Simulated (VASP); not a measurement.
The system is AlAu.

```
Al Au
1.0
     3.22394    0.00000    0.00000
     0.00000    3.22394    0.00000
     0.00000    0.00000    3.22394
Al Au
1 1
Direct
  0.02500 0.02500 0.02500
  0.47500 0.47500 0.47500
```

This cell differs from its parent crystal: shortest bond scaled by 1.1.

Base run:

```yaml
Program: VASP 6.6.1
Functional: r2SCAN
Potentials_or_basis: VASP PAW PBE potentials, release 64 (Al, Au)
Cutoff: 520 eV
k_mesh: 9 × 9 × 9
Occupations: fermi-dirac, width 0.05 eV
Spin: no spin polarisation
```

Its results: band gap on the k mesh zero (band 7 reaches 12.62 eV, above the bottom of band 8 at 8.62 eV); pressure -2.1 GPa; largest force 0.637 eV/Å.

Task: The run is repeated on the same cell with these changes: potentials or basis from VASP PAW PBE potentials, release 64 (Al, Au) to VASP PAW PBE potentials, release 64 (Al, Au_sv_GW); cutoff from 520 eV to 440 eV; further incar settings from ALGO = Normal; EDIFF = 1e-08; NBANDS = 14 to ALGO = Normal; EDIFF = 1e-08; NBANDS = 18; valence electrons from 14 to 22. What comes out?

Result: Band gap on the k mesh zero (band 11 reaches 12.28 eV, above the bottom of band 12 at 8.27 eV); pressure -4.4 GPa; largest force 0.621 eV/Å.

Caveats: the PAW data sets were made with another functional, which shifts forces and pressure a little; spin-orbit coupling is left out, which moves the levels of the heavy elements.

Run times: of two timed runs behind this (inputs of 2 atoms), the shorter took 37 s of wall time and the longer 4.7 min, on one MPI rank of AMD EPYC 7R43 (Zen 3) or Intel Xeon 6975P-C (Granite Rapids). Launch command: `mpirun -np 1 vasp_std > vasp.out`. The hosts were shared with other jobs, which can slow a run.
